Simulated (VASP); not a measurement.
# SiSeS in VASP: a series of runs, part 2 of 2

VASP 6.6.1. The steps go on from the part before.

### 4 Relaxation of cell and atoms, LDA

This run uses another cell than the first one.

The input, INCAR:

```
SYSTEM = SiSeS
  PREC = Accurate
  ENCUT = 500
  EDIFF = 1E-7
  ISMEAR = -1
  SIGMA = 0.02
  LREAL = .FALSE.
  LASPH = .TRUE.
  NELM = 120
  ALGO = Normal
  ISIF = 3
  LWAVE = .FALSE.
  LCHARG = .FALSE.
  LDIPOL = .TRUE.
  IDIPOL = 3
  DIPOL = 0.5 0.5 0.304
  GGA = CA
  IBRION = 2
  NSW = 80
  EDIFFG = -0.005
  GGA_COMPAT = .FALSE.
  NELMIN = 4
  NELMDL = -8
  LATTICE_CONSTRAINTS = .TRUE. .TRUE. .FALSE.
```

The input, KPOINTS:

```
Automatic mesh
0
G
  12 12 1
  0 0 0
```

The input, POSCAR:

```
SiSeS
1.0
    3.3417090241      0.0000000000      0.0000000000
   -1.6708545120      2.8940049069      0.0000000000
    0.0000000000      0.0000000000     29.5719780424
Si S Se
1 1 1
Direct
    0.3333333333      0.6666666667      0.3065302521
    0.6666666667      0.3333333333      0.3548648369
    0.6666666667      0.3333333333      0.2516314242
```

Potentials or basis: VASP PAW LDA potentials, release 64 (Si, S, Se).

Command:

```bash
$ cat potpaw_LDA.64/Si/POTCAR potpaw_LDA.64/S/POTCAR potpaw_LDA.64/Se/POTCAR > POTCAR
$ mpirun -np 1 vasp_std > vasp.out
```

OUTCAR:

```text
SYSTEM = SiSeS
   PREC = Accurate
   ENCUT = 500
   EDIFF = 1E-7
   ISMEAR = -1
   LREAL = .FALSE.
   LASPH = .TRUE.
   NELM = 120
   ISIF = 3
   GGA = CA
   IBRION = 2
   NSW = 80
   EDIFFG = -0.005
   NELMIN = 4
   NELMDL = -8

 ion  position               nearest neighbor table
   1  0.333  0.667  0.307-   2 2.40   2 2.40   2 2.40   3 2.52   3 2.52   3 2.52
   2  0.667  0.333  0.355-   1 2.40   1 2.40   1 2.40
   3  0.667  0.333  0.252-   1 2.52   1 2.52   1 2.52

  LATTYP: Found a hexagonal cell.
 ALAT       =     3.3417090241
 C/A-ratio  =     8.8493575680

  Lattice vectors:

 A1 = (   3.3417090241,   0.0000000000,   0.0000000000)
 A2 = (  -1.6708545120,   2.8940049069,   0.0000000000)
 A3 = (   0.0000000000,   0.0000000000,  29.5719780424)

[... 382 lines left out ...]
      3     -10.5761      2.00000
      4      -6.0744      2.00000
      5      -4.4475      2.00000
      6      -4.4475      2.00000
      7      -2.2927      0.00000
      8      -2.2927      0.00000
      9      -1.3048      0.00000
     10       0.8420      0.00000
     11       0.8420      0.00000
     12       1.1703      0.00000
[... 258 lines left out ...]
      1     -16.3431      2.00000
      2     -14.9998      2.00000
      3     -11.7893      2.00000
      4      -9.6249      2.00000
      5      -8.4929      2.00000
      6      -7.5081      2.00000
      7      -7.1267      2.00000
      8      -3.8150      2.00000
      9      -2.3257      0.00000
     10      -1.3253      0.00000
     11       2.5328      0.00000
     12       3.9217      0.00000

------------------------ aborting loop because EDIFF is reached ----------------------------------------

 vacuum level on the upper side and lower side of the slab       (xc-potential included)         0.085        -0.107

  FORCE on cell =-STRESS in cart. coord.  units (eV):
  Direction    XX          YY          ZZ          XY          YZ          ZX
  --------------------------------------------------------------------------------------
  -------------------------------------------------------------------------------------
  Total       -0.0069056     -0.0069056     -0.0040701     -0.0000000      0.0000000      0.0000000
  in kB       -0.0409900     -0.0409900     -0.0241594     -0.0000000      0.0000000      0.0000000
  external PRESSURE =      -0.0353798 kB  Pullay stress =       0.0000000 kB
[... 18 lines left out ...]
  FREE ENERGIE OF THE ION-ELECTRON SYSTEM (eV)
  ---------------------------------------------------
  free  energy   TOTEN  =       -14.8457474013 eV

  energy  without entropy=      -14.8445918484  energy(sigma->0) =      -14.84516962

 reached required accuracy - stopping structural energy minimisation

 vacuum level on the upper side and lower side of the slab         2.509         2.314
```

Wall time 10 min (1 thread of AMD EPYC 7R13 (Zen 3), shared host); peak memory 0.3 GiB.

Results:

```
Free energy                           : -14.8457 eV
Relaxed cell                          : a = 3.246 Å, b = 3.246 Å, c = 29.572 Å, α = 90.00°, β = 90.00°, γ = 120.00°
Space group after relaxing (to 0.1 Å) : P3m1 (No. 156)
Energy gained by relaxing             : 15.0 meV/atom
Ionic steps                           : 18
Band gap on the k mesh                : zero (bands 8 and 9 overlap by 1.10 eV)
```

Forces in eV/Å, atoms in the order of the input:
```
Si   0.000  0.000  0.000
S    0.000  0.000  0.003
Se   0.000  0.000 -0.002
```

The path:
```csv
step,energy change (eV),largest force (eV/Å),pressure (GPa),volume (Å³)
1,0.0000,0.3200,-0.80,285.99
2,-0.0340,0.2271,0.28,270.97
3,-0.0376,0.0894,0.01,274.43
4,-0.0376,0.0864,-0.01,274.66
5,-0.0379,0.0382,-0.01,274.60
6,-0.0379,0.0413,-0.01,274.58
7,-0.0383,0.0656,0.01,273.94
8,-0.0402,0.1762,0.07,272.03
9,-0.0433,0.1504,0.17,268.22
10,-0.0434,0.1584,0.14,269.44
11,-0.0436,0.1498,0.15,268.88
12,-0.0436,0.1449,0.15,268.76
13,-0.0437,0.1350,0.15,268.50
14,-0.0438,0.1280,0.14,268.58
15,-0.0441,0.1074,0.12,268.80
16,-0.0446,0.0663,0.07,269.23
17,-0.0448,0.0149,-0.02,270.11
18,-0.0449,0.0026,0.00,269.92
```

Final structure:
```cif
data_structure
_symmetry_space_group_name_H-M 'P 1'
_symmetry_Int_Tables_number 1
_cell_length_a 3.2465
_cell_length_b 3.2465
_cell_length_c 29.5720
_cell_angle_alpha 90.000
_cell_angle_beta 90.000
_cell_angle_gamma 120.000
_cell_volume 269.92
loop_
_atom_site_label
_atom_site_type_symbol
_atom_site_fract_x
_atom_site_fract_y
_atom_site_fract_z
_atom_site_occupancy
Si1 Si 0.33333 0.66667 0.30733 1
S1 S 0.66667 0.33333 0.35490 1
Se1 Se 0.66667 0.33333 0.25080 1
```

Levels at points of the mesh, in eV from the Fermi level:
```csv
k point,band 4,band 5,band 6,band 7,band 8,band 9,band 10,band 11,band 12
"(0.00, 0.00, 0.00)",-3.06,-1.44,-1.44,0.72,0.72,1.71,3.85,3.85,4.18
"(0.50, 0.00, 0.00)",-6.18,-5.03,-3.32,-1.15,-1.04,-0.38,1.26,3.65,5.12
```

Caveat: the relaxation moved the vacuum too, so the length across it says nothing of the material.

### 5 Overview

```tsv
level	potentials or basis	cell	gap on the mesh (eV)	relaxed volume (Å³/atom)
PBE	VASP PAW PBE potentials, release 64 (Si, S, Se)	relaxed from a = 2.956, b = 2.956, c = 18.000 Å, angles 90.0, 90.0, 120.0°, 3 atoms, atomic positions A	none	58.00
PBEsol	VASP PAW PBE potentials, release 64 (Si, S, Se)	relaxed from a = 3.342, b = 3.342, c = 29.572 Å, angles 90.0, 90.0, 120.0°, 3 atoms, atomic positions B	none	92.96
LDA	VASP PAW LDA potentials, release 64 (Si, S, Se)	relaxed from a = 3.342, b = 3.342, c = 29.572 Å, angles 90.0, 90.0, 120.0°, 3 atoms, atomic positions B	none	89.97
```

Alike in all rows: task relaxation of cell and atoms; no spin polarisation; k mesh 12 × 12 × 1; cutoff (eV) 500; smearing fermi-dirac 0.02 eV.

Caveats: the relaxation moved the vacuum too, so the length across it says nothing of the material; the volume moved by over 15 % at a fixed basis, so the end points are rough (at least some runs); the PAW data sets were made with another functional, which shifts forces and pressure a little (at least some runs).

Absolute energies hang on the potentials; compare differences alone.
